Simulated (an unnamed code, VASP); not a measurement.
## Si: VASP beside the unnamed code

The input INCAR:

```
  PREC = Accurate
  ENCUT = 500
  EDIFF = 1E-6
  ISMEAR = -1
  SIGMA = 0.03
  LREAL = False
  LASPH = True
  NELM = 120
  ALGO = Normal
  ISIF = 2
  LWAVE = False
  LCHARG = False
  GGA = PS
  NBANDS = 8
  GGA_COMPAT = False
```

Contents of KPOINTS:

```
Automatic mesh
0
Gamma
  14 14 14
```

The input POSCAR:

```
Si
1.0
    2.4981242250      0.0000000000      0.0000000000
    0.0000000000      2.4981242250      0.0000000000
    0.0000000000      0.0000000000      2.4981242250
Si
1
Direct
    0.0000000000      0.0000000000      0.0000000000
```

Input for the unnamed code:

```yaml
crystal:
  lattice:
    - [2.498124225, 0.0, 0.0]
    - [0.0, 2.498124225, 0.0]
    - [0.0, 0.0, 2.498124225]
  atoms:
    - { symbol: Si, position: [0.0, 0.0, 0.0] }
kpoints:
  mp_grid: { grid: [14, 14, 14] }
scf:
  occupations: { method: fermi_dirac, width: 0.03 }
hamiltonian:
  xc: pbesol
  pseudopotentials: { kind: all_electron, lapw: { basis_error: 0.00025 } }
output:
  forces: true
  stress: true
  eigenvalues: true
```

Change from the starting cell: functional pbesol, volume scaled by 0.96.

Alike in both runs: task single point; functional PBEsol; k mesh 14 × 14 × 14; occupations fermi-dirac, width 0.03 eV; no spin polarisation.

```csv
,VASP,unnamed code
version,VASP 6.6.1,unnamed code
potentials or method,"VASP PAW PBE potentials, release 64 (Si), cutoff 500 eV","all-electron LAPW, scalar-relativistic"
```

The unnamed code gave:

```
pressure (GPa) : 2.1
```

Problem. What did VASP give for the same quantities?

Solution. Pressure (GPa): 2.3.

VASP's potentials were made for PBE, not for PBEsol. The unnamed code ran all-electron here, and VASP with PAW potentials.

How long it took:

|  | VASP | unnamed code |
| --- | --- | --- |
| wall time | not given | 4.5 s |
| run on | 1 core | 1 thread |
| processor | Intel Xeon 6975P-C (Granite Rapids) | Arm Neoverse V2 |
| launch command | `mpirun -np 1 vasp_std > vasp.out` | `dft run input.yaml --threads 1 --pin off --max-ram 2048MiB --backend cpu --events-out ev --progress --plain --runs-dir out` |

Each time is that of a single run on a shared host, so it is rough. A time includes anything else that the run computed. The unnamed code was a development build. These times show the scale of the cost.
